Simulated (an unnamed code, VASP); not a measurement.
# Na: VASP beside the unnamed code

File INCAR:

```
SYSTEM = Na
PREC = Accurate ; ENCUT = 520
EDIFF = 1E-6 ; ISMEAR = 0
SIGMA = 0.15 ; LREAL = .FALSE.
LASPH = .TRUE. ; NELM = 100
ALGO = Fast ; ISIF = 2
LWAVE = .FALSE. ; LCHARG = .TRUE.
GGA = PS ; LELF = .TRUE.
LVHAR = .TRUE. ; NBANDS = 14
```

KPOINTS

```
Automatic mesh
0
G
  12 12 8
  0 0 0
```

The input POSCAR:

```
Na
1.0
    3.7670009976      0.0000000000      0.0000000000
   -1.8835004988      3.2623185600      0.0000000000
    0.0000000000      0.0000000000      6.1540000000
Na
2
Direct
    0.2988486569      0.5976973138      0.2500000000
    0.6666666667      0.3333333333      0.7500000000
```

Input for the unnamed code:

```yaml
crystal:
  lattice:
    - [3.7670009976, 0.0, 0.0]
    - [-1.8835004988, 3.26231856, 0.0]
    - [0.0, 0.0, 6.154]
  atoms:
    - { symbol: Na, position: [0.2988486569, 0.5976973138, 0.25] }
    - { symbol: Na, position: [0.6666666667, 0.3333333333, 0.75] }
basis:
  ecutwfc: 420
kpoints:
  mp_grid: { grid: [12, 12, 8] }
hamiltonian:
  xc: pbesol
scf:
  occupations: { method: gaussian, width: 0.15 }
output:
  forces: true
  stress: true
  eigenvalues: true
```

Alike in both runs: task single point; functional PBEsol; k mesh 12 × 12 × 8; occupations gaussian, width 0.15 eV; no spin polarisation.

|  | VASP | unnamed code |
| --- | --- | --- |
| version | VASP 6.6.1 | unnamed code |
| potentials or method | VASP PAW PBE potentials, release 64 (Na_pv) | scalar-relativistic, plane waves, PAW |
| plane-wave cutoff (eV) | 520 | 420 |
| valence electrons in the cell | 14 | 18 |

|  | VASP | unnamed code | unnamed code less VASP |
| --- | --- | --- | --- |
| gap on the k mesh at the Fermi level (eV) | none | none | - |
| pressure (GPa) | -0.3 | -0.3 | +0.03 |
| traceless stress, the component that is largest in VASP (GPa) | 0.19 | 0.19 | 0.000 |
| rms of the force components (eV/Å) | 0.013 | 0.013 | 0.0000 |

VASP's potentials were made for PBE, not for PBEsol. Atom by atom the forces differ by 0.000 eV/Å (rms over components). A gap of «none» marks a metal or a gap that the smearing closes. The functional is the same, so the differences come from potentials, cutoffs and numerics. VASP's potentials hold 14 valence electrons a cell and the unnamed code's 18, so a difference there can come from the potentials and not from the codes.

How long it took:

- unnamed code: 9.9 s of wall time on 1 thread of an Arm Neoverse V1, started by `dft run input.yaml --threads 1 --pin off --max-ram 2560MiB --backend cpu --events-out ev --progress --plain --runs-dir out`.

Each run was timed once on a shared host, so it is rough. A run may also have computed things that aren't shown. The unnamed code was a development build. These times show the scale of the cost.
